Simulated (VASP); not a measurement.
A run of VASP 6.6.1:

INCAR

```
SYSTEM = AlNi
ALGO = Fast
EDIFF = 1E-6
ENCUT = 520
GGA = PE
ISIF = 2
ISMEAR = 0
LASPH = .True.
LCHARG = .False.
LREAL = .False.
LWAVE = .False.
NBANDS = 14
NELM = 60
PREC = Accurate
SIGMA = 0.15
```

KPOINTS

```
k-points
0
Gamma
  16 16 16
  0 0 0
```

Contents of POSCAR:

```
AlNi
1.0
    2.0766483773     -2.0766140125      0.0000000000
    2.0766483773      2.0766140125      0.0000000000
    0.0000000000      0.0000000000      2.8231000000
Al Ni
1 1
Direct
    0.0000000000      0.0000000000      0.0000000000
    0.5000000000      0.5000000000      0.5000000000
```

Potentials or basis: VASP PAW PBE potentials, release 64 (Al, Ni).

Launch:

```bash
$ cat potpaw_PBE.64/Al/POTCAR potpaw_PBE.64/Ni/POTCAR > POTCAR
$ mpirun -np 1 vasp_std > vasp.out
```

Hardware: 1 thread of Intel(R) Xeon(R) 6975P-C (Granite Rapids) (shared host).

Problem. Estimate the wall time of this run.

Solution. Wall time 68 s on 1 thread of Intel(R) Xeon(R) 6975P-C (Granite Rapids), with other jobs on the host, peak memory 0.33 GiB. Counts: scf iterations 15, k points 657.
